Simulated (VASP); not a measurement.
Input of a VASP 6.6.1 run:

Contents of INCAR:

```
SYSTEM = Ni
PREC     = Accurate       ! precision mode
ENCUT    = 600            ! plane-wave cutoff, eV
EDIFF    = 1E-6           ! SCF threshold, eV
ISMEAR   = -1             ! smearing method
SIGMA    = 0.1            ! smearing width, eV
LREAL    = .FALSE.        ! projectors in reciprocal space
LASPH    = .TRUE.         ! aspherical terms in the spheres
NELM     = 120            ! most SCF steps
ALGO     = Normal         ! electronic algorithm
ISIF     = 2              ! what is computed and relaxed
LWAVE    = .FALSE.        ! write WAVECAR
LCHARG   = .TRUE.         ! write CHGCAR
GGA      = RP             ! functional
LELF     = .TRUE.         ! ELF
LVHAR    = .TRUE.       
NBANDS   = 11             ! bands
GGA_COMPAT= .FALSE.
```

KPOINTS

```
Automatic mesh
0
G
  18 18 18
  0 0 0
```

POSCAR

```
Ni
1.0
   -1.4299698189      1.4299698189      1.4299698189
    1.4299698189     -1.4299698189      1.4299698189
    1.4299698189      1.4299698189     -1.4299698189
Ni
1
Direct
    0.0000000000      0.0000000000      0.0000000000
```

Potentials or basis: VASP PAW PBE potentials, release 64 (Ni).

The run is started by

```console
$ cat potpaw_PBE.64/Ni/POTCAR > POTCAR
$ mpirun -np 1 vasp_std > vasp.out
```

Task: Predict the pressure.

Result: -6.1 GPa.

Task: What does it give for the band gap on the k mesh?

Result: Zero (bands 5 and 6 overlap by 0.91 eV).

Caveat: the cell stands under tension; the PAW data sets were made with another functional, which shifts forces and pressure a little; the run has no spin polarisation. Spin polarisation is off, so any magnetic state and its effect on volume and gap are missing.

Timing: the RPBE single point behind this took 19 s on one MPI rank of AMD EPYC 7R13 (Zen 3). The host was shared, so the time is rough.
